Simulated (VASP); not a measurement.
# Pb (Fm-3m) in VASP: notebook

Pb is run at these levels: PBE; tasks: relaxation of volume and atoms at fixed shape, single point.

All numbers are computed with VASP 6.6.1; they aren't measurements. Logs are shortened: lines on timing, memory, paths and dates and some standing lists are left out, and cuts for length are marked.

## Step 1: The cell of the first run

Symmetry: Fm-3m, No. 225, cubic system. Conventional cell: a = 4.950 Å, b = 4.950 Å, c = 4.950 Å, α = 90.00°, β = 90.00°, γ = 90.00°. Within 4.6 Å of Pb (site symmetry m-3m) lie 12 Pb at 3.50 Å.

## Step 2: Relaxation of volume and atoms at fixed shape, PBE

File INCAR:

```
SYSTEM = Pb
PREC     = Accurate       ! precision mode
ENCUT    = 500            ! plane-wave cutoff, eV
EDIFF    = 1E-7           ! SCF threshold, eV
ISMEAR   = -1             ! smearing method
SIGMA    = 0.05           ! smearing width, eV
LREAL    = .FALSE.        ! projectors in reciprocal space
LASPH    = .TRUE.         ! aspherical terms in the spheres
NELM     = 120            ! most SCF steps
ALGO     = Normal         ! electronic algorithm
ISIF     = 8              ! what is computed and relaxed
LWAVE    = .FALSE.        ! write WAVECAR
LCHARG   = .FALSE.        ! write CHGCAR
GGA      = PE             ! functional
IBRION   = 2              ! ionic algorithm
NSW      = 80             ! ionic steps
EDIFFG   = -0.03          ! ionic threshold
GGA_COMPAT= .FALSE.      
NELMIN   = 4
```

File KPOINTS:

```
regular mesh
0
G
  4 4 4
  0 0 0
```

File POSCAR:

```
Pb
1.0
    4.9500000000      0.0000000000      0.0000000000
    0.0000000000      4.9500000000      0.0000000000
    0.0000000000      0.0000000000      4.9500000000
Pb
4
Direct
    0.0000000000      0.0000000000      0.0000000000
    0.0000000000      0.5000000000      0.5000000000
    0.5000000000      0.0000000000      0.5000000000
    0.5000000000      0.5000000000      0.0000000000
```

Potentials or basis: VASP PAW PBE potentials, release 64 (Pb_d).

The run is started by

```bash
cat potpaw_PBE.64/Pb_d/POTCAR > POTCAR
mpirun -np 1 vasp_std > vasp.out
```

OUTCAR:

```text
SYSTEM = Pb
   PREC = Accurate
   ENCUT = 500
   EDIFF = 1E-7
   ISMEAR = -1
   LREAL = .FALSE.
   LASPH = .TRUE.
   NELM = 120
   ISIF = 8
   GGA = PE
   IBRION = 2
   NSW = 80
   EDIFFG = -0.03
   NELMIN = 4

 ion  position               nearest neighbor table
   1  0.000  0.000  0.000-   2 3.50   3 3.50   4 3.50   2 3.50   3 3.50   2 3.50   4 3.50   2 3.50
                             3 3.50   4 3.50   3 3.50   4 3.50
   2  0.000  0.500  0.500-   1 3.50   3 3.50   4 3.50   1 3.50   4 3.50   1 3.50   3 3.50   1 3.50
                             3 3.50   4 3.50   4 3.50   3 3.50
   3  0.500  0.000  0.500-   1 3.50   2 3.50   4 3.50   1 3.50   4 3.50   2 3.50   4 3.50   4 3.50
                             1 3.50   2 3.50   1 3.50   2 3.50
   4  0.500  0.500  0.000-   1 3.50   2 3.50   3 3.50   2 3.50   3 3.50   1 3.50   3 3.50   3 3.50
                             1 3.50   2 3.50   2 3.50   1 3.50

  LATTYP: Found a simple cubic cell.
 ALAT       =     4.9500000000

  Lattice vectors:

 A1 = (   4.9500000000,   0.0000000000,   0.0000000000)
 A2 = (   0.0000000000,   4.9500000000,   0.0000000000)
 A3 = (   0.0000000000,   0.0000000000,   4.9500000000)

Analysis of symmetry for initial positions (statically):
=====================================================================
 Subroutine PRICEL returns following result:

  LATTYP: Found a face centered cubic cell.
 ALAT       =     4.9500000000

  Lattice vectors:

 A1 = (   2.4750000000,  -2.4750000000,   0.0000000000)
 A2 = (   2.4750000000,   0.0000000000,   2.4750000000)
 A3 = (   0.0000000000,  -2.4750000000,   2.4750000000)

   4 primitive cells build up your supercell.

 Routine SETGRP: Setting up the symmetry group for a
 simple cubic supercell.

 Subroutine GETGRP returns: Found 48 space group operations
 (whereof 48 operations were pure point group operations)
 out of a pool of 48 trial point group operations.

The static configuration has the point symmetry O_h .

Analysis of symmetry for dynamics (positions and initial velocities):
=====================================================================
 Subroutine PRICEL returns following result:

  LATTYP: Found a face centered cubic cell.
 ALAT       =     4.9500000000

  Lattice vectors:

 A1 = (   2.4750000000,  -2.4750000000,   0.0000000000)
 A2 = (   2.4750000000,   0.0000000000,   2.4750000000)
 A3 = (   0.0000000000,  -2.4750000000,   2.4750000000)

   4 primitive cells build up your supercell.

 Routine SETGRP: Setting up the symmetry group for a
 simple cubic supercell.

 Subroutine GETGRP returns: Found 48 space group operations
 (whereof 48 operations were pure point group operations)
 out of a pool of 48 trial point group operations.

The dynamic configuration has the point symmetry O_h .

 Subroutine INISYM returns: Found 48 space group operations
 (whereof 48 operations are pure point group operations),
 and found     4 'primitive' translations

----------------------------------------------------------------------------------------

                                     Primitive cell

  volume of cell :      30.3218

  direct lattice vectors                    reciprocal lattice vectors
     2.475000000 -2.475000000  0.000000000     0.202020202 -0.202020202 -0.202020202
     2.475000000  0.000000000  2.475000000     0.202020202  0.202020202  0.202020202
     0.000000000 -2.475000000  2.475000000    -0.202020202 -0.202020202  0.202020202

  length of vectors
     3.500178567  3.500178567  3.500178567     0.349909254  0.349909254  0.349909254

  position of ions in fractional coordinates (direct lattice)
     0.000000000  0.000000000  0.000000000

  ion indices of the primitive-cell ions
   primitive index   ion index
                 1           1

----------------------------------------------------------------------------------------

 KPOINTS: regular mesh

Automatic generation of k-mesh.
 Grid dimensions read from file:
 generate k-points for:    4    4    4

 Generating k-lattice:

  Cartesian coordinates                     Fractional coordinates (reciprocal lattice)
     0.050505051  0.000000000  0.000000000     0.250000000  0.000000000  0.000000000
     0.000000000  0.050505051  0.000000000     0.000000000  0.250000000  0.000000000
     0.000000000  0.000000000  0.050505051     0.000000000  0.000000000  0.250000000

  Length of vectors
     0.050505051  0.050505051  0.050505051

  Shift w.r.t. Gamma in fractional coordinates (k-lattice)
     0.000000000  0.000000000  0.000000000

 Subroutine IBZKPT returns following result:
 ===========================================

 Found     10 irreducible k-points:

 Following reciprocal coordinates:
            Coordinates               Weight
  0.000000  0.000000  0.000000      1.000000
  0.250000  0.000000  0.000000      6.000000
  0.500000  0.000000  0.000000      3.000000
  0.250000  0.250000  0.000000     12.000000
  0.500000  0.250000  0.000000     12.000000
  0.500000  0.500000  0.000000      3.000000
  0.250000  0.250000  0.250000      8.000000
  0.500000  0.250000  0.250000     12.000000
  0.500000  0.500000  0.250000      6.000000
  0.500000  0.500000  0.500000      1.000000
   k-points           NKPTS =     10   k-points in BZ     NKDIM =     10   number of bands    NBANDS=     33
   number of dos      NEDOS =    301   number of ions     NIONS =      4
   total plane-waves  NPLWV =  46656
   dimension x,y,z NGX =    36 NGY =   36 NGZ =   36
   dimension x,y,z NGXF=    72 NGYF=   72 NGZF=   72
   ions per type =               4
   NGX,Y,Z   is equivalent  to a cutoff of  12.09, 12.09, 12.09 a.u.
   NGXF,Y,Z  is equivalent  to a cutoff of  24.18, 24.18, 24.18 a.u.
 SYSTEM =  Pb
   PREC   = accura    normal or accurate (medium, high low for compatibility)
   ISTART =      0    job   : 0-new  1-cont  2-samecut
   ICHARG =      2    charge: 1-file 2-atom 10-const
   ISPIN  =      1    spin polarized calculation?
   LNONCOLLINEAR =      F non collinear calculations
   LSORBIT =      F    spin-orbit coupling
   LASPH  =      T    aspherical Exc in radial PAW
   ENCUT  =  500.0 eV  36.75 Ry    6.06 a.u.   9.02  9.02  9.02*2*pi/ulx,y,z
   NELM   =    120;   NELMIN=  4; NELMDL= -5     # of ELM steps
   EDIFF  = 0.1E-06   stopping-criterion for ELM
   LREAL  =      F    real-space projection
   EDIFFG = -.3E-01   stopping-criterion for IOM
   NSW    =     80    number of steps for IOM
   IBRION =      2    ionic relax: 0-MD 1-quasi-New 2-CG
   NFREE  =      1    steps in history (QN), initial steepest desc. (CG)
   ISIF   =      8    stress and relaxation
   ISYM   =      2    0-nonsym 1-usesym 2-fastsym
   POTIM  = 0.5000    time-step for ionic-motion
   TEBEG  =    0.0;   TEEND  =   0.0 temperature during run
   PSTRESS=    0.0 pullay stress
   NELECT =      56.0000    total number of electrons
   NUPDOWN=      -1.0000    fix difference up-down
   EMIN   =  10.00;   EMAX   =-10.00  energy-range for DOS
   EFERMI =   0.00;   METHOD = LEGACY
   ISMEAR =    -1;   SIGMA  =   0.05  broadening in eV -4-tet -1-fermi 0-gaus
   EFERMI_NEDOS =   21; number of points for ismear=-14 and -15
   IALGO  =     38    algorithm
   IMIX   =      4    mixing-type and parameters
     AMIX     =   0.40;   BMIX     =  1.00
     AMIX_MAG =   1.60;   BMIX_MAG =  1.00
  volume/ion in A,a.u.               =      30.32       204.62
  Fermi-wavevector in a.u.,A,eV,Ry     =   1.265316  2.391100 21.783259  1.601024
  Thomas-Fermi vector in A             =   2.398575
   LORBIT       =      0    0 simple, 1 ext, 2 COOP (PROOUT), +10 PAW based schemes
   GGA     = PE    functional components
   LHFCALC =     F    Hartree Fock is set to
   AEXX    =    0.0000 exact exchange contribution
   IVDW    =     0    specifies the selected vdW correction
   LEPSILON=     F    determine dielectric tensor
   LRPA    =     F    only Hartree local field effects (RPA)
 conjugate gradient relaxation of ions
 non-spin polarized calculation
  energy-cutoff  :      500.00
  volume of cell :      121.29
 maximum number of plane-waves:      3112
   NGX = 19   NGY = 19   NGZ = 19

--------------------------------------- Ionic step        1  -------------------------------------------

 number of electron      55.9999950 magnetization

 Free energy of the ion-electron system (eV)
  ---------------------------------------------------
  ext. energy  EPLUGINS =         0.00000000
  ---------------------------------------------------
  free energy    TOTEN  =       -14.36390769 eV

  energy without entropy =      -14.34087436  energy(sigma->0) =      -14.35239102

------------------------ aborting loop because EDIFF is reached ----------------------------------------

  FORCE on cell =-STRESS in cart. coord.  units (eV):
  Direction    XX          YY          ZZ          XY          YZ          ZX
  --------------------------------------------------------------------------------------
  -------------------------------------------------------------------------------------
  Total        1.2065249      1.2065249      1.2065249      0.0000000     -0.0000000      0.0000000
  in kB       15.9379060     15.9379060     15.9379060      0.0000000     -0.0000000      0.0000000
  external PRESSURE =      15.9379060 kB  Pullay stress =       0.0000000 kB
[... 23 lines left out ...]
  energy  without entropy=      -14.3408743568  energy(sigma->0) =      -14.35239102

--------------------------------------- Ionic step        2  -------------------------------------------

 number of electron      55.9999994 magnetization

 E-fermi :   7.2489     XC(G=0):  -9.9832

 val. band max:        7.1018076480   @ k =   0.5000   0.0000   0.0000
 cond. band min:       7.2576615871   @ k =   0.5000   0.5000   0.0000
 fundamental gap:      0.1558539390
 Fermi energy:         7.2488755625

 k-point     1 :       0.0000    0.0000    0.0000
  band No.  band energies     occupation
      1     -10.3954      2.00000
      2     -10.3954      2.00000
      3     -10.3954      2.00000
      4     -10.3143      2.00000
      5     -10.3143      2.00000
      6     -10.3143      2.00000
[... 384 lines left out ...]
  energy  without entropy=      -14.3527283608  energy(sigma->0) =      -14.36920536

--------------------------------------- Ionic step        3  -------------------------------------------

 number of electron      55.9999984 magnetization

 Free energy of the ion-electron system (eV)
  ---------------------------------------------------
  ext. energy  EPLUGINS =         0.00000000
  ---------------------------------------------------
  free energy    TOTEN  =       -14.38606674 eV

  energy without entropy =      -14.35428499  energy(sigma->0) =      -14.37017587

 E-fermi :   7.3105     XC(G=0): -10.0084

 val. band max:        7.1548534411   @ k =   0.5000   0.0000   0.0000
 cond. band min:       7.3137130148   @ k =   0.5000   0.5000   0.0000
 fundamental gap:      0.1588595737
 Fermi energy:         7.3104805734

 k-point     1 :       0.0000    0.0000    0.0000
  band No.  band energies     occupation
      1     -10.3444      2.00000
      2     -10.3444      2.00000
      3     -10.3444      2.00000
      4     -10.2624      2.00000
      5     -10.2624      2.00000
      6     -10.2624      2.00000
[... 380 lines left out ...]
  FREE ENERGIE OF THE ION-ELECTRON SYSTEM (eV)
  ---------------------------------------------------
  free  energy   TOTEN  =       -14.3860667406 eV

  energy  without entropy=      -14.3542849943  energy(sigma->0) =      -14.37017587

 reached required accuracy - stopping structural energy minimisation
```

Wall time 94 s (1 thread of Intel Xeon 8481C, shared host); peak memory 0.21 GiB.

What came out:

```
Free energy                           : -14.3861 eV
Relaxed volume                        : 31.50 Å³/atom
Relaxed cell                          : a = 5.013 Å, b = 5.013 Å, c = 5.013 Å, α = 90.00°, β = 90.00°, γ = 90.00°
Space group after relaxing (to 0.1 Å) : Fm-3m (No. 225)
Energy gained by relaxing             : 5.5 meV/atom
Ionic steps                           : 3
Pressure after relaxing               : 0.0 GPa
Band gap on the k mesh                : zero (bands 28 and 29 overlap by 1.71 eV)
```

Step by step:
```csv
step,energy change (eV),largest force (eV/Å),pressure (GPa),volume (Å³)
1,0.0000,0.0000,1.59,121.29
2,-0.0218,0.0000,-0.19,126.66
3,-0.0222,0.0000,0.01,125.99
```

Final structure:
```
Pb
1.0
     5.01316    0.00000    0.00000
     0.00000    5.01316    0.00000
     0.00000    0.00000    5.01316
Pb
4
Direct
  0.00000 0.00000 0.00000
  0.00000 0.50000 0.50000
  0.50000 0.00000 0.50000
  0.50000 0.50000 0.00000
```

Caveat: spin-orbit coupling is left out, which moves the levels of the heavy elements.

(Part 1 of 2 ends here.)

The gap in the log of VASP goes by the Fermi energy; the results here count the filled bands.